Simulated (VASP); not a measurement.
# ZrTa2N4 (I4/mmm) in VASP: a series of runs

ZrTa2N4 is run at these levels: PBE; tasks: relaxation of cell and atoms, single point.

All numbers are computed with VASP 6.6.1; they aren't measurements. Logs are shortened: lines on timing, memory, paths and dates and some standing lists are left out, and cuts for length are marked.

## Step 1: The cell of the first run

Symmetry: I4/mmm, No. 139, tetragonal system. The conventional cell has a = 6.000 Å, b = 6.000 Å, c = 4.853 Å, α = 90.00°, β = 90.00°, γ = 90.00°. Zr (site symmetry 4/mmm) has 12 N at 2.57 to 2.95 Å and 8 Ta at 3.24 Å within 3.4 Å. Ta (site symmetry -4m2) has 2 Ta at 2.43 Å and 8 N at 2.48 Å and 4 Zr at 3.24 Å within 3.3 Å. Within 3.1 Å of N (site symmetry m2m) lie 4 N at 2.36 to 2.59 Å and 4 Ta at 2.48 Å and 3 Zr at 2.57 to 2.95 Å.

The cell was generated, and may not be a known phase.

## Step 2: Relaxation of cell and atoms, PBE

INCAR reads:

```
  PREC = Accurate
  ENCUT = 600
  EDIFF = 1E-7
  ISMEAR = 0
  SIGMA = 0.15
  LREAL = F
  LASPH = T
  NELM = 120
  ALGO = Normal
  ISIF = 3
  LWAVE = F
  LCHARG = F
  GGA = PE
  IBRION = 2
  NSW = 36
  EDIFFG = -0.08
  GGA_COMPAT = F
  NELMIN = 4
```

KPOINTS reads:

```
Automatic mesh
0
Gamma
  3 3 3
```

POSCAR reads:

```
ZrTa2N4
1.0
   -2.9999426000      2.9999426000      2.4264244200
    2.9999426000     -2.9999426000      2.4264244200
    2.9999426000      2.9999426000     -2.4264244200
Zr Ta N
1 2 4
Direct
    0.0000000000      0.0000000000      0.0000000000
    0.2500000000      0.7500000000      0.5000000000
    0.7500000000      0.2500000000      0.5000000000
    0.3029921100      0.6970078900      0.0000000000
    0.6970078900      0.3029921100      0.0000000000
    0.6970078900      0.6970078900      0.3940157900
    0.3029921100      0.3029921100      0.6059842100
```

Potentials or basis: VASP PAW PBE potentials, release 64 (Zr_sv, Ta_pv, N).

Started as:

```console
$ cat potpaw_PBE.64/Zr_sv/POTCAR potpaw_PBE.64/Ta_pv/POTCAR potpaw_PBE.64/N/POTCAR > POTCAR
$ mpirun -np 1 vasp_std > vasp.out
```

OUTCAR:

```text
PREC = Accurate
   ENCUT = 600
   EDIFF = 1E-7
   ISMEAR = 0
   LREAL = F
   LASPH = T
   NELM = 120
   ISIF = 3
   GGA = PE
   IBRION = 2
   NSW = 36
   EDIFFG = -0.08
   NELMIN = 4

 ion  position               nearest neighbor table
   1  0.000  0.000  0.000-   7 2.57   6 2.57   5 2.57   4 2.57   3 3.24   2 3.24   3 3.24   2 3.24
                             3 3.24   2 3.24   3 3.24   2 3.24
   2  0.250  0.750  0.500-   3 2.43   3 2.43   7 2.48   6 2.48   4 2.48   4 2.48   5 2.48   5 2.48
                             7 2.48   6 2.48   1 3.24   1 3.24   1 3.24   1 3.24
   3  0.750  0.250  0.500-   2 2.43   2 2.43   7 2.48   6 2.48   5 2.48   5 2.48   4 2.48   4 2.48
                             7 2.48   6 2.48   1 3.24   1 3.24   1 3.24   1 3.24
   4  0.303  0.697  0.000-   3 2.48   2 2.48   2 2.48   3 2.48   1 2.57
   5  0.697  0.303  0.000-   2 2.48   3 2.48   3 2.48   2 2.48   1 2.57
   6  0.697  0.697  0.394-   2 2.48   3 2.48   2 2.48   3 2.48   1 2.57
   7  0.303  0.303  0.606-   2 2.48   3 2.48   2 2.48   3 2.48   1 2.57

  LATTYP: Found a body centered tetragonal cell.
 ALAT       =     5.9998852000
 C/A-ratio  =     0.8088236155

  Lattice vectors:

 A1 = (  -2.9999426000,   2.9999426000,   2.4264244200)
 A2 = (   2.9999426000,  -2.9999426000,   2.4264244200)
 A3 = (   2.9999426000,   2.9999426000,  -2.4264244200)

Analysis of symmetry for initial positions (statically):
=====================================================================
 Subroutine PRICEL returns:
 Original cell was already a primitive cell.

 Routine SETGRP: Setting up the symmetry group for a
 body centered tetragonal supercell.

 Subroutine GETGRP returns: Found 16 space group operations
 (whereof 16 operations were pure point group operations)
 out of a pool of 16 trial point group operations.

The static configuration has the point symmetry D_4h.

Analysis of symmetry for dynamics (positions and initial velocities):
=====================================================================
 Subroutine PRICEL returns:
 Original cell was already a primitive cell.

 Routine SETGRP: Setting up the symmetry group for a
 body centered tetragonal supercell.

 Subroutine GETGRP returns: Found 16 space group operations
 (whereof 16 operations were pure point group operations)
 out of a pool of 16 trial point group operations.

The dynamic configuration has the point symmetry D_4h.

 Subroutine INISYM returns: Found 16 space group operations
 (whereof 16 operations are pure point group operations),
 and found     1 'primitive' translations

----------------------------------------------------------------------------------------

                                     Primitive cell

  volume of cell :      87.3479

  direct lattice vectors                    reciprocal lattice vectors
    -2.999942600  2.999942600  2.426424420     0.000000000  0.166669856  0.206064527
     2.999942600 -2.999942600  2.426424420     0.166669856  0.000000000  0.206064527
     2.999942600  2.999942600 -2.426424420     0.166669856  0.166669856  0.000000000

  length of vectors
     4.887417178  4.887417178  4.887417178     0.265030998  0.265030998  0.235706770

  position of ions in fractional coordinates (direct lattice)
     0.000000000  0.000000000  0.000000000
     0.250000000  0.750000000  0.500000000
     0.750000000  0.250000000  0.500000000
     0.302992110  0.697007890  0.000000000
     0.697007890  0.302992110  0.000000000
     0.697007890  0.697007890  0.394015790
     0.302992110  0.302992110  0.605984210

  ion indices of the primitive-cell ions
   primitive index   ion index
                 1           1
                 2           2
                 3           3
                 4           4
                 5           5
                 6           6
                 7           7

----------------------------------------------------------------------------------------

 KPOINTS: Automatic mesh

Automatic generation of k-mesh.
 Grid dimensions read from file:
 generate k-points for:    3    3    3

 Generating k-lattice:

  Cartesian coordinates                     Fractional coordinates (reciprocal lattice)
     0.000000000  0.055556619  0.068688176     0.333333333 -0.000000000  0.000000000
     0.055556619  0.000000000  0.068688176    -0.000000000  0.333333333  0.000000000
     0.055556619  0.055556619  0.000000000     0.000000000  0.000000000  0.333333333

  Length of vectors
     0.088343666  0.088343666  0.078568923

  Shift w.r.t. Gamma in fractional coordinates (k-lattice)
     0.000000000  0.000000000  0.000000000

 Subroutine IBZKPT returns following result:
 ===========================================

 Found      6 irreducible k-points:

 Following reciprocal coordinates:
            Coordinates               Weight
  0.000000  0.000000  0.000000      1.000000
  0.333333  0.000000 -0.000000      8.000000
  0.333333  0.333333  0.000000      8.000000
 -0.333333  0.333333  0.000000      4.000000
 -0.333333  0.333333  0.333333      4.000000
 -0.333333 -0.333333  0.333333      2.000000
   k-points           NKPTS =      6   k-points in BZ     NKDIM =      6   number of bands    NBANDS=     32
   number of dos      NEDOS =    301   number of ions     NIONS =      7
   total plane-waves  NPLWV =  64000
   dimension x,y,z NGX =    40 NGY =   40 NGZ =   40
   dimension x,y,z NGXF=    80 NGYF=   80 NGZF=   80
   ions per type =               1   2   4
   NGX,Y,Z   is equivalent  to a cutoff of  13.61, 13.61, 13.61 a.u.
   NGXF,Y,Z  is equivalent  to a cutoff of  27.21, 27.21, 27.21 a.u.
 SYSTEM =  unknown system
   PREC   = accura    normal or accurate (medium, high low for compatibility)
   ISTART =      0    job   : 0-new  1-cont  2-samecut
   ICHARG =      2    charge: 1-file 2-atom 10-const
   ISPIN  =      1    spin polarized calculation?
   LNONCOLLINEAR =      F non collinear calculations
   LSORBIT =      F    spin-orbit coupling
   LASPH  =      T    aspherical Exc in radial PAW
   ENCUT  =  600.0 eV  44.10 Ry    6.64 a.u.   9.76  9.76  9.76*2*pi/ulx,y,z
   NELM   =    120;   NELMIN=  4; NELMDL= -5     # of ELM steps
   EDIFF  = 0.1E-06   stopping-criterion for ELM
   LREAL  =      F    real-space projection
   EDIFFG = -.8E-01   stopping-criterion for IOM
   NSW    =     36    number of steps for IOM
   IBRION =      2    ionic relax: 0-MD 1-quasi-New 2-CG
   NFREE  =      1    steps in history (QN), initial steepest desc. (CG)
   ISIF   =      3    stress and relaxation
   ISYM   =      2    0-nonsym 1-usesym 2-fastsym
   POTIM  = 0.5000    time-step for ionic-motion
   TEBEG  =    0.0;   TEEND  =   0.0 temperature during run
   PSTRESS=    0.0 pullay stress
   NELECT =      54.0000    total number of electrons
   NUPDOWN=      -1.0000    fix difference up-down
   EMIN   =  10.00;   EMAX   =-10.00  energy-range for DOS
   EFERMI =   0.00;   METHOD = LEGACY
   ISMEAR =     0;   SIGMA  =   0.15  broadening in eV -4-tet -1-fermi 0-gaus
   EFERMI_NEDOS =   21; number of points for ismear=-14 and -15
   IALGO  =     38    algorithm
   IMIX   =      4    mixing-type and parameters
     AMIX     =   0.40;   BMIX     =  1.00
     AMIX_MAG =   1.60;   BMIX_MAG =  1.00
  volume/ion in A,a.u.               =      12.48        84.21
  Fermi-wavevector in a.u.,A,eV,Ry     =   1.394618  2.635445 26.462771  1.944959
  Thomas-Fermi vector in A             =   2.518149
   LORBIT       =      0    0 simple, 1 ext, 2 COOP (PROOUT), +10 PAW based schemes
   GGA     = PE    functional components
   LHFCALC =     F    Hartree Fock is set to
   AEXX    =    0.0000 exact exchange contribution
   IVDW    =     0    specifies the selected vdW correction
   LEPSILON=     F    determine dielectric tensor
   LRPA    =     F    only Hartree local field effects (RPA)
 conjugate gradient relaxation of ions
 non-spin polarized calculation
 Gauss-broadening in eV      SIGMA  =   0.15
  energy-cutoff  :      600.00
  volume of cell :       87.35
 maximum number of plane-waves:      2926
   NGX = 19   NGY = 19   NGZ = 19

--------------------------------------- Ionic step        1  -------------------------------------------

 number of electron      54.0000002 magnetization

 Free energy of the ion-electron system (eV)
  ---------------------------------------------------
  ext. energy  EPLUGINS =         0.00000000
  ---------------------------------------------------
  free energy    TOTEN  =       -61.06578580 eV

  energy without entropy =      -61.03006465  energy(sigma->0) =      -61.04792522

------------------------ aborting loop because EDIFF is reached ----------------------------------------

  FORCE on cell =-STRESS in cart. coord.  units (eV):
  Direction    XX          YY          ZZ          XY          YZ          ZX
  --------------------------------------------------------------------------------------
  -------------------------------------------------------------------------------------
  Total      -18.9328782    -18.9328782      7.9157172      0.0000000      0.0000000      0.0000000
  in kB     -347.2758419   -347.2758419    145.1938440      0.0000000      0.0000000      0.0000000
  external PRESSURE =    -183.1192800 kB  Pullay stress =       0.0000000 kB
[... 104 lines left out ...]
  FREE ENERGIE OF THE ION-ELECTRON SYSTEM (eV)
  ---------------------------------------------------
  free  energy   TOTEN  =       -63.9105333035 eV

  energy  without entropy=      -63.8567460030  energy(sigma->0) =      -63.88363965

[... ionic steps 4 to 7 ...]

--------------------------------------- Ionic step        8  -------------------------------------------

 number of electron      54.0000004 magnetization

------------------------ aborting loop because EDIFF is reached ----------------------------------------

  FORCE on cell =-STRESS in cart. coord.  units (eV):
  Direction    XX          YY          ZZ          XY          YZ          ZX
  --------------------------------------------------------------------------------------
  -------------------------------------------------------------------------------------
  Total        0.4044845      0.4044845      1.4537163      0.0000000     -0.0000000      0.0000000
  in kB        8.0461267      8.0461267     28.9177587      0.0000000     -0.0000000      0.0000000
  external PRESSURE =      15.0033373 kB  Pullay stress =       0.0000000 kB
[... 67 lines left out ...]
  energy  without entropy=      -65.6381062737  energy(sigma->0) =      -65.67036217

--------------------------------------- Ionic step       10  -------------------------------------------

 number of electron      54.0000004 magnetization

 Free energy of the ion-electron system (eV)
  ---------------------------------------------------
  ext. energy  EPLUGINS =         0.00000000
  ---------------------------------------------------
  free energy    TOTEN  =       -65.70402026 eV

  energy without entropy =      -65.63760479  energy(sigma->0) =      -65.67081252

 E-fermi :   7.4837     XC(G=0): -12.4188

 val. band max:        7.3795506726   @ k =   0.3333   0.3333   0.0000
 cond. band min:       7.4902423593   @ k =   0.3333   0.0000  -0.0000
 fundamental gap:      0.1106916867
 Fermi energy:         7.4837203664

 k-point     1 :       0.0000    0.0000    0.0000
  band No.  band energies     occupation
      1     -40.9786      2.00000
      2     -28.2055      2.00000
      3     -27.7007      2.00000
      4     -27.7007      2.00000
      5     -27.5632      2.00000
      6     -27.5632      2.00000
[... 233 lines left out ...]
  FREE ENERGIE OF THE ION-ELECTRON SYSTEM (eV)
  ---------------------------------------------------
  free  energy   TOTEN  =       -65.7040202569 eV

  energy  without entropy=      -65.6376047929  energy(sigma->0) =      -65.67081252

 reached required accuracy - stopping structural energy minimisation
```

Wall time 4.7 min (1 thread of Intel Xeon 8481C, shared host); peak memory 0.26 GiB.

Results:

- Free energy: -65.7040 eV
- Relaxed volume: 11.58 Å³/atom
- Relaxed cell: a = 4.723 Å, b = 4.723 Å, c = 4.723 Å, α = 109.07°, β = 109.07°, γ = 110.27°
- Space group after relaxing (to 0.1 Å): I4/mmm (No. 139)
- Energy gained by relaxing: 662.6 meV/atom
- Ionic steps: 10
- Pressure after relaxing: -0.2 GPa
- Largest force after relaxing: 0.016 eV/Å
- Band gap on the k mesh: zero (bands 27 and 28 overlap by 0.33 eV)

Forces on the atoms (eV/Å):
```
Zr   0.000  0.000  0.000
Ta   0.000  0.000  0.000
Ta   0.000  0.000  0.000
N    0.011 -0.011  0.000
N   -0.011  0.011  0.000
N    0.011  0.011  0.000
N   -0.011 -0.011  0.000
```

Step by step:
```
step  energy change (eV)  largest force (eV/Å)  pressure (GPa)  volume (Å³)
   1              0.0000                2.2236          -18.31        87.35
   2             -2.6598                2.6171           35.28        69.64
   3             -2.8447                2.8243           19.69        72.68
   4             -4.0372                0.7736           12.48        78.02
   5             -4.2495                0.6118           11.70        76.70
   6             -4.4125                0.9828          -12.57        85.20
   7             -4.5427                0.8263           -4.09        81.60
   8             -4.6338                0.0600            1.50        80.54
   9             -4.6368                0.0672            0.61        80.70
  10             -4.6382                0.0155           -0.15        81.07
```

Final structure:
```
CELL_PARAMETERS angstrom
-2.74008 2.74008 2.69952
2.74008 -2.74008 2.69952
2.74008 2.74008 -2.69952
ATOMIC_POSITIONS crystal
Zr 0.00000 0.00000 0.00000
Ta 0.25000 0.75000 0.50000
Ta 0.75000 0.25000 0.50000
N 0.26734 0.73266 0.00000
N 0.73266 0.26734 0.00000
N 0.73266 0.73266 0.46531
N 0.26734 0.26734 0.53469
```

Caveat: the k points lie up to 0.54 Å⁻¹ apart in the final cell; spin-orbit coupling is left out, which moves the levels of the heavy elements.

## Step 3: Single point, PBE

This run uses another cell than the first one, of 11.57 Å³/atom.

INCAR reads:

```
SYSTEM = ZrTa2N4
ALGO = Normal ; EDIFF = 1E-6
ENCUT = 600 ; GGA = PE
GGA_COMPAT = .FALSE. ; ISIF = 2
ISMEAR = 0 ; LASPH = .TRUE.
LCHARG = .FALSE. ; LREAL = .FALSE.
LWAVE = .FALSE. ; NBANDS = 36
NELM = 120 ; PREC = Accurate
SIGMA = 0.15
```

KPOINTS reads:

```
k-points
0
G
  3 3 3
  0 0 0
```

POSCAR reads:

```
ZrTa2N4
1.0
   -2.7383669830      2.7383669830      2.6996877023
    2.7383669830     -2.7383669830      2.6996877023
    2.7383669830      2.7383669830     -2.6996877023
Zr Ta N
1 2 4
Direct
    0.0000000000      0.0000000000      0.0000000000
    0.2500000000      0.7500000000      0.5000000000
    0.7500000000      0.2500000000      0.5000000000
    0.2671418499      0.7328581501      0.0000000000
    0.7328581501      0.2671418499      0.0000000000
    0.7328581501      0.7328581501      0.4657163002
    0.2671418499      0.2671418499      0.5342836998
```

Potentials or basis: VASP PAW PBE potentials, release 64 (Zr_sv, Ta_pv, N).

Started as:

```console
$ cat potpaw_PBE.64/Zr_sv/POTCAR potpaw_PBE.64/Ta_pv/POTCAR potpaw_PBE.64/N/POTCAR > POTCAR
$ mpirun -np 1 vasp_std > vasp.out
```

Wall time 26 s (1 thread of Intel Xeon 8481C, shared host); peak memory 0.24 GiB.

The run converged. Its results:

```
Free energy            : -65.6929 eV
Pressure               : 0.3 GPa
Largest force          : 0.035 eV/Å
Band gap on the k mesh : zero (bands 27 and 28 overlap by 0.32 eV)
```

Forces in eV/Å, atoms in the order of the input:
```
Zr   0.000  0.000  0.000
Ta   0.000  0.000  0.000
Ta   0.000  0.000  0.000
N   -0.025  0.025  0.000
N    0.025 -0.025  0.000
N   -0.025 -0.025  0.000
N    0.025  0.025  0.000
```

Stress tensor (GPa, compression positive):
```
0.28 0.00 0.00
0.00 0.28 0.00
0.00 0.00 0.20
```

Levels at points of the mesh, in eV from the Fermi level:
```
           k point  band 24  band 25  band 26  band 27  band 28  band 29  band 30  band 31
(0.00, 0.00, 0.00)    -1.08    -0.60    -0.60    -0.48     0.22     0.32     1.60     1.60
```

Caveat: the k points lie up to 0.54 Å⁻¹ apart; spin-orbit coupling is left out, which moves the levels of the heavy elements.

The gap in the log of VASP goes by the Fermi energy; the results here count the filled bands.